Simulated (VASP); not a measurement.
# HfSiW3 (Pm-3m) in VASP: further runs

The runs below take HfSiW3 through single point, with PBE.

All numbers are computed with VASP 6.6.1; they aren't measurements. Logs are shortened: lines on timing, memory, paths and dates and some standing lists are left out, and cuts for length are marked.

### 1 The cell of the first run

Symmetry: Pm-3m, No. 221, cubic system. Conventional cell: a = 4.534 Å, b = 4.534 Å, c = 4.534 Å, α = 90.00°, β = 90.00°, γ = 90.00°. Hf (site symmetry m-3m) has 12 W at 3.21 Å and 8 Si at 3.93 Å within 4.2 Å. Within 3.0 Å of Si (site symmetry m-3m) lie 6 W at 2.27 Å. Within 3.0 Å of W (site symmetry 4/mmm) lie 2 Si at 2.27 Å.

The cell was generated, and may not be a known phase.

### 2 Single point, PBE

INCAR reads:

```
SYSTEM = HfSiW3
PREC = Accurate ; ENCUT = 500
EDIFF = 1E-6 ; ISMEAR = 0
SIGMA = 0.2 ; LREAL = .False.
LASPH = .True. ; NELM = 120
ALGO = Normal ; ISIF = 2
LWAVE = .False. ; LCHARG = .False.
GGA = PE ; NBANDS = 36
GGA_COMPAT = .False.
```

KPOINTS reads:

```
regular mesh
0
Gamma
  4 4 4
  0 0 0
```

POSCAR reads:

```
HfSiW3
1.0
    4.5339082470      0.0000000000      0.0000000000
    0.0000000000      4.5339082470      0.0000000000
    0.0000000000      0.0000000000      4.5339082470
Hf Si W
1 1 3
Direct
    0.0000000000      0.0000000000      0.0000000000
    0.5000000000      0.5000000000      0.5000000000
    0.0000000000      0.5000000000      0.5000000000
    0.5000000000      0.0000000000      0.5000000000
    0.5000000000      0.5000000000      0.0000000000
```

Potentials or basis: VASP PAW PBE potentials, release 64 (Hf_pv, Si, W_sv).

The run is started by

```
cat potpaw_PBE.64/Hf_pv/POTCAR potpaw_PBE.64/Si/POTCAR potpaw_PBE.64/W_sv/POTCAR > POTCAR
mpirun -np 1 vasp_std > vasp.out
```

OUTCAR:

```text
SYSTEM = HfSiW3
   PREC = Accurate
   ENCUT = 500
   EDIFF = 1E-6
   ISMEAR = 0
   LREAL = .False.
   LASPH = .True.
   NELM = 120
   ISIF = 2
   GGA = PE

 ion  position               nearest neighbor table
   1  0.000  0.000  0.000-   3 3.21   4 3.21   5 3.21   3 3.21   4 3.21   3 3.21   5 3.21   3 3.21
                             4 3.21   5 3.21   4 3.21   5 3.21
   2  0.500  0.500  0.500-   3 2.27   4 2.27   5 2.27   5 2.27   4 2.27   3 2.27
   3  0.000  0.500  0.500-   2 2.27   2 2.27   4 3.21   5 3.21   1 3.21   5 3.21   1 3.21   4 3.21
                             1 3.21   1 3.21   4 3.21   5 3.21   5 3.21   4 3.21
   4  0.500  0.000  0.500-   2 2.27   2 2.27   3 3.21   5 3.21   1 3.21   5 3.21   1 3.21   3 3.21
                             5 3.21   5 3.21   1 3.21   3 3.21   1 3.21   3 3.21
   5  0.500  0.500  0.000-   2 2.27   2 2.27   3 3.21   4 3.21   1 3.21   3 3.21   4 3.21   1 3.21
                             4 3.21   4 3.21   1 3.21   3 3.21   3 3.21   1 3.21

  LATTYP: Found a simple cubic cell.
 ALAT       =     4.5339082470

  Lattice vectors:

 A1 = (   4.5339082470,   0.0000000000,   0.0000000000)
 A2 = (   0.0000000000,   4.5339082470,   0.0000000000)
 A3 = (   0.0000000000,   0.0000000000,   4.5339082470)

Analysis of symmetry for initial positions (statically):
=====================================================================
 Subroutine PRICEL returns:
 Original cell was already a primitive cell.

 Routine SETGRP: Setting up the symmetry group for a
 simple cubic supercell.

 Subroutine GETGRP returns: Found 48 space group operations
 (whereof 48 operations were pure point group operations)
 out of a pool of 48 trial point group operations.

The static configuration has the point symmetry O_h .

Analysis of symmetry for dynamics (positions and initial velocities):
=====================================================================
 Subroutine PRICEL returns:
 Original cell was already a primitive cell.

 Routine SETGRP: Setting up the symmetry group for a
 simple cubic supercell.

 Subroutine GETGRP returns: Found 48 space group operations
 (whereof 48 operations were pure point group operations)
 out of a pool of 48 trial point group operations.

The dynamic configuration has the point symmetry O_h .

 Subroutine INISYM returns: Found 48 space group operations
 (whereof 48 operations are pure point group operations),
 and found     1 'primitive' translations

----------------------------------------------------------------------------------------
[... 86 lines left out ...]
   EDIFFG = 0.1E-04   stopping-criterion for IOM
   NSW    =      0    number of steps for IOM
   IBRION =     -1    ionic relax: 0-MD 1-quasi-New 2-CG
   NFREE  =      0    steps in history (QN), initial steepest desc. (CG)
   ISIF   =      2    stress and relaxation
   ISYM   =      2    0-nonsym 1-usesym 2-fastsym
   POTIM  = 0.5000    time-step for ionic-motion
   TEBEG  =    0.0;   TEEND  =   0.0 temperature during run
   PSTRESS=    0.0 pullay stress
   NELECT =      56.0000    total number of electrons
   NUPDOWN=      -1.0000    fix difference up-down
   EMIN   =  10.00;   EMAX   =-10.00  energy-range for DOS
   EFERMI =   0.00;   METHOD = LEGACY
   ISMEAR =     0;   SIGMA  =   0.20  broadening in eV -4-tet -1-fermi 0-gaus
   EFERMI_NEDOS =   21; number of points for ismear=-14 and -15
   IALGO  =     38    algorithm
   IMIX   =      4    mixing-type and parameters
     AMIX     =   0.40;   BMIX     =  1.00
     AMIX_MAG =   1.60;   BMIX_MAG =  1.00
  volume/ion in A,a.u.               =      18.64       125.79
  Fermi-wavevector in a.u.,A,eV,Ry     =   1.381438  2.610540 25.964969  1.908371
  Thomas-Fermi vector in A             =   2.506222
   LORBIT       =      0    0 simple, 1 ext, 2 COOP (PROOUT), +10 PAW based schemes
   GGA     = PE    functional components
   LHFCALC =     F    Hartree Fock is set to
   AEXX    =    0.0000 exact exchange contribution
   IVDW    =     0    specifies the selected vdW correction
   LEPSILON=     F    determine dielectric tensor
   LRPA    =     F    only Hartree local field effects (RPA)
 non-spin polarized calculation
 Gauss-broadening in eV      SIGMA  =   0.20
  energy-cutoff  :      500.00
  volume of cell :       93.20
 maximum number of plane-waves:      2392
 NGX is ok and might be reduce to    36

 number of electron      55.9999985 magnetization

 Free energy of the ion-electron system (eV)
  ---------------------------------------------------
  ext. energy  EPLUGINS =         0.00000000
  ---------------------------------------------------
  free energy    TOTEN  =       -49.75361442 eV

  energy without entropy =      -49.65900676  energy(sigma->0) =      -49.70631059

 E-fermi :   7.7316     XC(G=0): -12.0030

 val. band max:        7.7310742069   @ k =   0.2500   0.2500   0.0000
 cond. band min:       7.7556348254   @ k =   0.0000   0.0000   0.0000
 fundamental gap:      0.0245606185
 Fermi energy:         7.7315761143

 k-point     1 :       0.0000    0.0000    0.0000
  band No.  band energies     occupation
      1     -66.1350      2.00000
      2     -66.1125      2.00000
      3     -66.1125      2.00000
      4     -30.5157      2.00000
      5     -30.5157      2.00000
      6     -30.5157      2.00000
[... 379 lines left out ...]
     35      11.0068      0.00000
     36      11.0068      0.00000

------------------------ aborting loop because EDIFF is reached ----------------------------------------

  FORCE on cell =-STRESS in cart. coord.  units (eV):
  Direction    XX          YY          ZZ          XY          YZ          ZX
  --------------------------------------------------------------------------------------
  -------------------------------------------------------------------------------------
  Total       -0.0988152     -0.0988152     -0.0988152      0.0000000     -0.0000000      0.0000000
  in kB       -1.6986979     -1.6986979     -1.6986979      0.0000000     -0.0000000      0.0000000
  external PRESSURE =      -1.6986979 kB  Pullay stress =       0.0000000 kB

 VOLUME and BASIS-vectors are now :
 -----------------------------------------------------------------------------
  energy-cutoff  :      500.00
  volume of cell :       93.20
      direct lattice vectors                 reciprocal lattice vectors
     4.533908247  0.000000000  0.000000000     0.220560264  0.000000000  0.000000000
     0.000000000  4.533908247  0.000000000     0.000000000  0.220560264  0.000000000
     0.000000000  0.000000000  4.533908247     0.000000000  0.000000000  0.220560264

 POSITION                                       TOTAL-FORCE (eV/Angst)
 -----------------------------------------------------------------------------------
      0.00000      0.00000      0.00000         0.000000      0.000000      0.000000
      2.26695      2.26695      2.26695         0.000000      0.000000      0.000000
      0.00000      2.26695      2.26695         0.000000      0.000000      0.000000
      2.26695      0.00000      2.26695         0.000000      0.000000      0.000000
      2.26695      2.26695      0.00000         0.000000      0.000000      0.000000
 -----------------------------------------------------------------------------------
    total drift:                                0.000000      0.000000      0.000000

  FREE ENERGIE OF THE ION-ELECTRON SYSTEM (eV)
  ---------------------------------------------------
  free  energy   TOTEN  =       -49.7536144174 eV

  energy  without entropy=      -49.6590067624  energy(sigma->0) =      -49.70631059
```

OSZICAR:

```text
N       E                     dE             d eps       ncg     rms          rms(c)
DAV:   1     0.596102169041E+03    0.59610E+03   -0.31672E+04   752   0.160E+03
DAV:   2    -0.221229130102E+02   -0.61823E+03   -0.60563E+03   772   0.491E+02
DAV:   3    -0.538510104143E+02   -0.31728E+02   -0.30564E+02   896   0.105E+02
DAV:   4    -0.547365670120E+02   -0.88556E+00   -0.87711E+00   856   0.161E+01
DAV:   5    -0.547546243766E+02   -0.18057E-01   -0.17991E-01   924   0.236E+00    0.520E+01
DAV:   6    -0.501676113621E+02    0.45870E+01   -0.13526E+01   860   0.168E+01    0.287E+01
DAV:   7    -0.498358395349E+02    0.33177E+00   -0.36481E+00   876   0.917E+00    0.113E+01
DAV:   8    -0.497831050726E+02    0.52734E-01   -0.67182E-01   868   0.351E+00    0.610E+00
DAV:   9    -0.497596035330E+02    0.23502E-01   -0.22566E-01   888   0.148E+00    0.135E+00
DAV:  10    -0.497538631069E+02    0.57404E-02   -0.38486E-02   884   0.660E-01    0.530E-01
DAV:  11    -0.497536385412E+02    0.22457E-03   -0.25383E-03   868   0.227E-01    0.805E-02
DAV:  12    -0.497536177877E+02    0.20754E-04   -0.88834E-05   880   0.457E-02    0.524E-02
DAV:  13    -0.497536134567E+02    0.43310E-05   -0.11194E-05   888   0.203E-02    0.191E-02
DAV:  14    -0.497536144174E+02   -0.96075E-06   -0.21271E-06   580   0.865E-03
   1 F= -.49753614E+02 E0= -.49706311E+02  d E =-.946077E-01
```

Wall time 20 s (1 thread of Intel Xeon 8481C, shared host); peak memory 0.21 GiB.

What came out:

```
Free energy            : -49.7536 eV
Pressure               : -0.2 GPa
Band gap on the k mesh : zero (bands 28 and 29 overlap by 0.55 eV)
```

Caveat: spin-orbit coupling is left out, which moves the levels of the heavy elements.

### 3 Single point, PBE

This run uses another cell than the first one, of 18.70 Å³/atom.

INCAR reads:

```
PREC     = Accurate       # precision mode
ENCUT    = 500            # plane-wave cutoff, eV
EDIFF    = 1E-6           # SCF threshold, eV
ISMEAR   = 0              # smearing method
SIGMA    = 0.2            # smearing width, eV
LREAL    = F              # projectors in reciprocal space
LASPH    = T              # aspherical terms in the spheres
NELM     = 120            # most SCF steps
ALGO     = Normal         # electronic algorithm
ISIF     = 2              # what is computed and relaxed
LWAVE    = F              # write WAVECAR
LCHARG   = F              # write CHGCAR
GGA      = PE             # functional
NBANDS   = 36             # bands
GGA_COMPAT= F
```

KPOINTS reads:

```
Automatic mesh
0
Gamma
  4 4 4
```

POSCAR, as its differences from that of step 2:

```diff
@@ -2,5 +2,5 @@
 1.0
-    4.5339082470      0.0000000000      0.0000000000
-    0.0000000000      4.5339082470      0.0000000000
-    0.0000000000      0.0000000000      4.5339082470
+    4.5386561643      0.0000000000      0.0000000000
+    0.0000000000      4.5386561643      0.0000000000
+    0.0000000000      0.0000000000      4.5386561643
 Hf Si W
```

Potentials or basis: VASP PAW PBE potentials, release 64 (Hf_pv, Si, W_sv).

The run is started by

```
cat potpaw_PBE.64/Hf_pv/POTCAR potpaw_PBE.64/Si/POTCAR potpaw_PBE.64/W_sv/POTCAR > POTCAR
mpirun -np 1 vasp_std > vasp.out
```

It took 30 s on 1 thread of Intel Xeon (Emerald Rapids), shared host; peak memory 0.21 GiB.

It converged, with:

```
Free energy            : -49.7529 eV
Pressure               : -0.7 GPa
Band gap on the k mesh : zero (bands 28 and 29 overlap by 0.54 eV)
```

Levels at points of the mesh, in eV from the Fermi level:
```
           k point  band 24  band 25  band 26  band 27  band 28  band 29  band 30  band 31  band 32  band 33
(0.00, 0.00, 0.00)    -1.07    -1.07    -0.32    -0.32    -0.32     0.02     0.02     3.07     3.27     3.27
(0.50, 0.00, 0.00)    -2.11    -2.10    -1.35    -0.29     0.15     0.71     0.71     0.75     1.76     1.76
(0.50, 0.50, 0.00)    -1.90    -1.79    -1.40    -0.56    -0.56    -0.39     0.55     1.02     1.43     2.41
(0.50, 0.50, 0.50)    -0.69    -0.69    -0.69    -0.19    -0.19    -0.19     0.30     0.30     2.90     2.90
```

Caveat: spin-orbit coupling is left out, which moves the levels of the heavy elements.

The gap in the log of VASP goes by the Fermi energy; the results here count the filled bands.